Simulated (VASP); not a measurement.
# La2Cu2Se2O3 (I4/mmm) in VASP: a series of runs, part 2 of 2

VASP 6.6.1. Earlier steps stand in the parts before.

**3. Single point, LDA**

Input file INCAR:

```
ALGO = Normal ; EDIFF = 1E-6
ENCUT = 520 ; ISIF = 2
ISMEAR = -1 ; LASPH = T
LCHARG = F ; LREAL = F
LWAVE = F ; NBANDS = 47
NELM = 100 ; PREC = Accurate
SIGMA = 0.1
```

Input file KPOINTS:

```
k-points
0
Gamma
  5 5 5
```

Input file POSCAR:

```
La2Cu2Se2O3
1.0
    0.0000000000      4.0946830000      0.0000000000
    4.0946830000      0.0000000000      0.0000000000
    2.0473410000      2.0473410000     -9.2684830000
La Cu O Se
2 2 3 2
Direct
    0.6834400000      0.6834400000      0.6331200000
    0.3165600000      0.3165600000      0.3668800000
    0.0000000000      0.5000000000      0.0000000000
    0.5000000000      0.0000000000      0.0000000000
    0.2500000000      0.7500000000      0.5000000000
    0.7500000000      0.2500000000      0.5000000000
    0.5000000000      0.5000000000      0.0000000000
    0.0951600000      0.0951600000      0.8096800000
    0.9048400000      0.9048400000      0.1903200000
```

Potentials or basis: VASP PAW LDA potentials, release 64 (La, Cu, O, Se).

Launch:

```sh
> cat potpaw_LDA.64/La/POTCAR potpaw_LDA.64/Cu/POTCAR potpaw_LDA.64/O/POTCAR potpaw_LDA.64/Se/POTCAR > POTCAR
> mpirun -np 1 vasp_std > vasp.out
```

OUTCAR:

```text
EDIFF = 1E-6
   ENCUT = 520
   ISIF = 2
   ISMEAR = -1
   LASPH = T
   LREAL = F
   NELM = 100
   PREC = Accurate

 ion  position               nearest neighbor table
   1  0.683  0.683  0.633-   5 2.39   6 2.39   5 2.39   6 2.39
   2  0.317  0.317  0.367-   5 2.39   6 2.39   5 2.39   6 2.39
   3  0.000  0.500  0.000-   7 2.05   7 2.05   9 2.70   8 2.70   9 2.70   8 2.70
   4  0.500  0.000  0.000-   7 2.05   7 2.05   9 2.70   8 2.70   8 2.70   9 2.70
   5  0.250  0.750  0.500-   1 2.39   2 2.39   2 2.39   1 2.39
   6  0.750  0.250  0.500-   1 2.39   2 2.39   2 2.39   1 2.39
   7  0.500  0.500  0.000-   3 2.05   4 2.05   4 2.05   3 2.05
   8  0.095  0.095  0.810-   3 2.70   4 2.70   3 2.70   4 2.70
   9  0.905  0.905  0.190-   3 2.70   4 2.70   4 2.70   3 2.70

  LATTYP: Found a body centered tetragonal cell.
 ALAT       =     4.0946830000
 C/A-ratio  =     4.5270820720

  Lattice vectors:

 A1 = (  -2.0473410000,   2.0473420000,   9.2684830000)
 A2 = (   2.0473420000,  -2.0473410000,   9.2684830000)
 A3 = (   2.0473410000,   2.0473410000,  -9.2684830000)

[... 187 lines left out ...]
 k-point     1 :       0.0000    0.0000    0.0000
  band No.  band energies     occupation
      1     -25.3934      2.00000
      2     -25.1950      2.00000
      3     -12.3281      2.00000
      4     -11.5886      2.00000
      5     -10.9283      2.00000
      6      -9.3047      2.00000
[... 889 lines left out ...]
     46       9.3223      0.00000
     47       9.3758      0.00000

------------------------ aborting loop because EDIFF is reached ----------------------------------------

  FORCE on cell =-STRESS in cart. coord.  units (eV):
  Direction    XX          YY          ZZ          XY          YZ          ZX
  --------------------------------------------------------------------------------------
  -------------------------------------------------------------------------------------
  Total       -8.7120915     -8.7120915     -7.9079477     -0.0000000     -0.0000004     -0.0000004
  in kB      -89.8222195    -89.8222195    -81.5314458     -0.0000000     -0.0000044     -0.0000044
  external PRESSURE =     -87.0586283 kB  Pullay stress =       0.0000000 kB

 VOLUME and BASIS-vectors are now :
 -----------------------------------------------------------------------------
  energy-cutoff  :      520.00
  volume of cell :      155.40
      direct lattice vectors                 reciprocal lattice vectors
     0.000000000  4.094683000  0.000000000     0.000000000  0.244219150  0.053946248
     4.094683000  0.000000000  0.000000000     0.244219150  0.000000000  0.053946248
     2.047341000  2.047341000 -9.268483000     0.000000000  0.000000000 -0.107892521

 POSITION                                       TOTAL-FORCE (eV/Angst)
 -----------------------------------------------------------------------------------
      4.09468      4.09468     -5.86806         0.000000      0.000000      0.278013
      2.04734      2.04734     -3.40042        -0.000000     -0.000000     -0.278013
      2.04734      0.00000      0.00000         0.000000     -0.000000     -0.000000
      0.00000      2.04734      0.00000         0.000000     -0.000000     -0.000000
      4.09468      2.04734     -4.63424         0.000000      0.000000     -0.000000
      2.04734      4.09468     -4.63424        -0.000000      0.000000     -0.000000
      2.04734      2.04734      0.00000         0.000000     -0.000000     -0.000000
      2.04734      2.04734     -7.50451        -0.000000     -0.000000     -0.344844
      4.09468      4.09468     -1.76398         0.000000      0.000000      0.344844
 -----------------------------------------------------------------------------------
    total drift:                               -0.000000      0.000000     -0.000000

  FREE ENERGIE OF THE ION-ELECTRON SYSTEM (eV)
  ---------------------------------------------------
  free  energy   TOTEN  =       -62.5327406285 eV

  energy  without entropy=      -62.3270290915  energy(sigma->0) =      -62.42988486
```

OSZICAR:

```text
N       E                     dE             d eps       ncg     rms          rms(c)
DAV:   1     0.852583432760E+03    0.85258E+03   -0.28931E+04  1692   0.237E+03
DAV:   2     0.182005746517E+03   -0.67058E+03   -0.62942E+03  1892   0.459E+02
DAV:   3    -0.371000354659E+02   -0.21911E+03   -0.21014E+03  2520   0.254E+02
DAV:   4    -0.711234803297E+02   -0.34023E+02   -0.32526E+02  2851   0.109E+02
[... 34 lines left out ...]
DAV:  39    -0.625327940506E+02    0.81394E-04   -0.14236E-04  2832   0.971E-02    0.576E-02
DAV:  40    -0.625327594217E+02    0.34629E-04   -0.12800E-04  3096   0.671E-02    0.364E-02
DAV:  41    -0.625327435834E+02    0.15838E-04   -0.48092E-05  3120   0.494E-02    0.177E-02
DAV:  42    -0.625327406503E+02    0.29331E-05   -0.35083E-05  3136   0.367E-02    0.700E-03
DAV:  43    -0.625327406285E+02    0.21799E-07   -0.28095E-06  1952   0.280E-02
   1 F= -.62532741E+02 E0= -.62429885E+02  d E =-.205712E+00
```

stdout:

```text
POSCAR found type information on POSCAR LaCuO Se
 POSCAR found :  4 types and       9 ions
 scaLAPACK will be used
 LDA part: xc-table for (Slater(with rela. corr.)+CA(PZ))
 , standard interpolation
 POSCAR, INCAR and KPOINTS ok, starting setup
 FFT: planning ... GRIDC
 FFT: planning ... GRID_SOFT
 FFT: planning ... GRID
 WAVECAR not read
 entering main loop
```

It took 7.2 min on 1 thread of Intel Xeon Platinum 8488C (Sapphire Rapids), shared host; peak memory 0.29 GiB.

Results:

| Item | Value |
| --- | --- |
| Free energy | -62.5327 eV |
| Pressure | -8.7 GPa |
| Largest force | 0.345 eV/Å |
| Band gap on the k mesh | zero (bands 37 and 38 overlap by 0.50 eV) |

Forces on the atoms (eV/Å):
```
La   0.000  0.000  0.278
La   0.000  0.000 -0.278
Cu   0.000  0.000  0.000
Cu   0.000  0.000  0.000
O    0.000  0.000  0.000
O    0.000  0.000  0.000
O    0.000  0.000  0.000
Se   0.000  0.000 -0.345
Se   0.000  0.000  0.345
```

Caveat: the cell stands under tension; semilocal functionals underestimate gaps, and a narrow one can read as zero; spin-orbit coupling is left out, which moves the levels of the heavy elements; semilocal functionals often make such compounds metallic where correlation or magnetic order opens a gap, which also shifts bond lengths.

**4. Single point, PBE**

Input file INCAR:

```
  ALGO = Normal
  EDIFF = 1E-7
  ENCUT = 520
  GGA = PE
  ISIF = 2
  ISMEAR = -5
  LASPH = True
  LCHARG = False
  LREAL = False
  LWAVE = False
  NBANDS = 47
  NELM = 100
  PREC = Accurate
  SIGMA = 0.1
```

KPOINTS is that of step 3.

POSCAR is that of step 3.

Potentials or basis: VASP PAW PBE potentials, release 64 (La, Cu, O, Se).

Launch:

```sh
> cat potpaw_PBE.64/La/POTCAR potpaw_PBE.64/Cu/POTCAR potpaw_PBE.64/O/POTCAR potpaw_PBE.64/Se/POTCAR > POTCAR
> mpirun -np 1 vasp_std > vasp.out
```

OUTCAR:

```text
EDIFF = 1E-7
   ENCUT = 520
   GGA = PE
   ISIF = 2
   ISMEAR = -5
   LASPH = True
   LREAL = False
   NELM = 100
   PREC = Accurate

 ion  position               nearest neighbor table
   1  0.683  0.683  0.633-   5 2.39   6 2.39   5 2.39   6 2.39
   2  0.317  0.317  0.367-   5 2.39   6 2.39   5 2.39   6 2.39
   3  0.000  0.500  0.000-   7 2.05   7 2.05   9 2.70   8 2.70   9 2.70   8 2.70
   4  0.500  0.000  0.000-   7 2.05   7 2.05   9 2.70   8 2.70   8 2.70   9 2.70
   5  0.250  0.750  0.500-   1 2.39   2 2.39   2 2.39   1 2.39
   6  0.750  0.250  0.500-   1 2.39   2 2.39   2 2.39   1 2.39
   7  0.500  0.500  0.000-   3 2.05   4 2.05   4 2.05   3 2.05
   8  0.095  0.095  0.810-   3 2.70   4 2.70   3 2.70   4 2.70
   9  0.905  0.905  0.190-   3 2.70   4 2.70   4 2.70   3 2.70

  LATTYP: Found a body centered tetragonal cell.
 ALAT       =     4.0946830000
 C/A-ratio  =     4.5270820720

  Lattice vectors:

 A1 = (  -2.0473410000,   2.0473420000,   9.2684830000)
 A2 = (   2.0473420000,  -2.0473410000,   9.2684830000)
 A3 = (   2.0473410000,   2.0473410000,  -9.2684830000)

[... 191 lines left out ...]
  band No.  band energies     occupation
      1     -25.3572      2.00000
      2     -25.1650      2.00000
      3     -12.3414      2.00000
      4     -11.8341      2.00000
      5     -11.0254      2.00000
      6      -9.2062      2.00000
[... 889 lines left out ...]
     46       9.6709      0.00000
     47       9.7196      0.00000

------------------------ aborting loop because EDIFF is reached ----------------------------------------

  FORCE on cell =-STRESS in cart. coord.  units (eV):
  Direction    XX          YY          ZZ          XY          YZ          ZX
  --------------------------------------------------------------------------------------
  -------------------------------------------------------------------------------------
  Total       -0.8951669     -0.8951669     -1.1071542     -0.0000000     -0.0000001     -0.0000001
  in kB       -9.2292277     -9.2292277    -11.4148303     -0.0000000     -0.0000006     -0.0000006
  external PRESSURE =      -9.9577619 kB  Pullay stress =       0.0000000 kB

 VOLUME and BASIS-vectors are now :
 -----------------------------------------------------------------------------
  energy-cutoff  :      520.00
  volume of cell :      155.40
      direct lattice vectors                 reciprocal lattice vectors
     0.000000000  4.094683000  0.000000000     0.000000000  0.244219150  0.053946248
     4.094683000  0.000000000  0.000000000     0.244219150  0.000000000  0.053946248
     2.047341000  2.047341000 -9.268483000     0.000000000  0.000000000 -0.107892521

 POSITION                                       TOTAL-FORCE (eV/Angst)
 -----------------------------------------------------------------------------------
      4.09468      4.09468     -5.86806        -0.000000     -0.000000     -0.042490
      2.04734      2.04734     -3.40042         0.000000      0.000000      0.042490
      2.04734      0.00000      0.00000         0.000000      0.000000      0.000000
      0.00000      2.04734      0.00000         0.000000      0.000000      0.000000
      4.09468      2.04734     -4.63424         0.000000     -0.000000      0.000000
      2.04734      4.09468     -4.63424        -0.000000      0.000000      0.000000
      2.04734      2.04734      0.00000         0.000000      0.000000      0.000000
      2.04734      2.04734     -7.50451        -0.000000     -0.000000     -0.043151
      4.09468      4.09468     -1.76398         0.000000      0.000000      0.043151
 -----------------------------------------------------------------------------------
    total drift:                               -0.000000      0.000000     -0.000000

  FREE ENERGIE OF THE ION-ELECTRON SYSTEM (eV)
  ---------------------------------------------------
  free  energy   TOTEN  =       -55.3997326154 eV

  energy  without entropy=      -55.3997326154  energy(sigma->0) =      -55.39973262
```

Run time: 6.6 min. Hardware: 1 thread of Intel Xeon Platinum 8488C (Sapphire Rapids), shared host; peak memory 0.33 GiB.

What came out:

```
Free energy            : -55.3997 eV
Pressure               : -1.0 GPa
Largest force          : 0.043 eV/Å
Band gap on the k mesh : zero (bands 37 and 38 overlap by 0.43 eV)
```

Forces on the atoms (eV/Å):
```
La   0.000  0.000 -0.042
La   0.000  0.000  0.042
Cu   0.000  0.000  0.000
Cu   0.000  0.000  0.000
O    0.000  0.000  0.000
O    0.000  0.000  0.000
O    0.000  0.000  0.000
Se   0.000  0.000 -0.043
Se   0.000  0.000  0.043
```

Levels at points of the mesh, in eV from the Fermi level:
| k point | band 33 | band 34 | band 35 | band 36 | band 37 | band 38 | band 39 | band 40 | band 41 | band 42 |
| --- | --- | --- | --- | --- | --- | --- | --- | --- | --- | --- |
| (0.00, 0.00, 0.00) | -1.16 | -0.89 | -0.89 | -0.49 | -0.04 | -0.04 | 2.35 | 2.64 | 2.96 | 3.38 |

Caveat: semilocal functionals underestimate gaps, and a narrow one can read as zero; spin-orbit coupling is left out, which moves the levels of the heavy elements; semilocal functionals often make such compounds metallic where correlation or magnetic order opens a gap, which also shifts bond lengths; tetrahedron occupations give inexact forces and stress in metals.

**5. Summary**

| level | potentials or basis | smearing | gap on the mesh (eV) | pressure (GPa) | largest force (eV/Å) |
| --- | --- | --- | --- | --- | --- |
| PBE | VASP PAW PBE potentials, release 64 (La, Cu, O, Se) | fermi-dirac 0.1 eV | none | -0.9 | 0.08 |
| LDA | VASP PAW LDA potentials, release 64 (La, Cu, O, Se) | fermi-dirac 0.1 eV | none | -8.7 | 0.34 |
| PBE | VASP PAW PBE potentials, release 64 (La, Cu, O, Se) | tetrahedron | none | -1.0 | 0.04 |

Alike in all rows: task single point; no spin polarisation; cell as given; k mesh 5 × 5 × 5; cutoff (eV) 520.

Caveats: spin-orbit coupling is left out, which moves the levels of the heavy elements; semilocal functionals often make such compounds metallic where correlation or magnetic order opens a gap, which also shifts bond lengths; semilocal functionals underestimate gaps, and a narrow one can read as zero (at least some runs); the cell stands under tension (at least some runs); tetrahedron occupations give inexact forces and stress in metals (at least some runs).

Total energies depend on the potentials used, so only differences within one code and one set of settings carry meaning.
